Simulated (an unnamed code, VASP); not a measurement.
## ZnS: VASP beside the unnamed code

Contents of POSCAR:

```
ZnS
1.0
    0.0000000000      2.8260960402      2.8260960402
    2.8260960402      0.0000000000      2.8260960402
    2.8260960402      2.8260960402      0.0000000000
Zn S
1 1
Direct
    0.0000000000      0.0000000000      0.0000000000
    0.2500000000      0.2500000000      0.2500000000
```

The input INCAR.step1:

```
PREC     = Accurate       # precision mode
ENCUT    = 520            # plane-wave cutoff, eV
EDIFF    = 1E-5           # SCF threshold, eV
ISMEAR   = 0              # smearing method
SIGMA    = 0.01           # smearing width, eV
LREAL    = F              # projectors in reciprocal space
LASPH    = T              # aspherical terms in the spheres
NELM     = 80             # most SCF steps
ALGO     = Normal         # electronic algorithm
ISIF     = 2              # what is computed and relaxed
LWAVE    = T              # write WAVECAR
LCHARG   = F              # write CHGCAR
GGA      = PE             # functional
NBANDS   = 16             # bands
```

The input INCAR.step2:

```
PREC     = Accurate       # precision mode
ENCUT    = 520            # plane-wave cutoff, eV
EDIFF    = 1E-7           # SCF threshold, eV
ISMEAR   = 0              # smearing method
SIGMA    = 0.01           # smearing width, eV
LREAL    = F              # projectors in reciprocal space
LASPH    = T              # aspherical terms in the spheres
NELM     = 80             # most SCF steps
ALGO     = Normal         # electronic algorithm
ISIF     = 2              # what is computed and relaxed
LWAVE    = F              # write WAVECAR
LCHARG   = F              # write CHGCAR
GGA      = PE             # functional
LHFCALC  = T              # exact exchange
HFSCREEN = 0.2079         # screening, 1/A
PRECFOCK = Normal       
ISTART   = 1            
NBANDS   = 16             # bands
```

Contents of KPOINTS:

```
regular mesh
0
Gamma
  6 6 6
```

Input for the unnamed code:

```yaml
crystal:
  lattice:
    - [0.0, 2.8260960402, 2.8260960402]
    - [2.8260960402, 0.0, 2.8260960402]
    - [2.8260960402, 2.8260960402, 0.0]
  atoms:
    - { symbol: Zn, position: [0.0, 0.0, 0.0] }
    - { symbol: S, position: [0.25, 0.25, 0.25] }
kpoints:
  mp_grid: { grid: [6, 6, 6] }
  band_path:
    path:
      - [0.0, 0.0, 0.0]
      - [-0.5, -0.5, 0.0]
      - [-0.375, -0.375, 0.25]
      - [-0.375, 0.0, 0.375]
      - [0.0, 0.0, 0.5]
      - [-0.5, -0.25, 0.25]
    npoints: 1
hamiltonian:
  xc: hse06
scf:
  occupations: { method: fixed }
  n_extra_bands: 4
output:
  forces: true
  stress: true
  eigenvalues: true
```

Change from the starting cell: hydrostatic strain +4.9%.

Alike in both runs: task single point; functional HSE06; k mesh 6 × 6 × 6; no spin polarisation.

|  | VASP | unnamed code |
| --- | --- | --- |
| version | VASP 6.6.1 | unnamed code |
| potentials or method | VASP PAW PBE potentials, release 64 (Zn, S) | plane waves, PAW |
| plane-wave cutoff (eV) | 520 | 420 |
| occupations | gaussian, width 0.01 eV | fixed |
| valence electrons in the cell | 18 | 18 |

The unnamed code gave:

| Property | Result |
| --- | --- |
| gap on the k mesh at the Fermi level (eV) | 2.71 |
| pressure (GPa) | -7.1 |

Q: What did VASP give for the same quantities?

A: gap on the k mesh at the Fermi level (eV): 2.69; pressure (GPa): -7.1.

The unnamed code's warnings: stress exchange threshold loose, stress scf threshold loose.
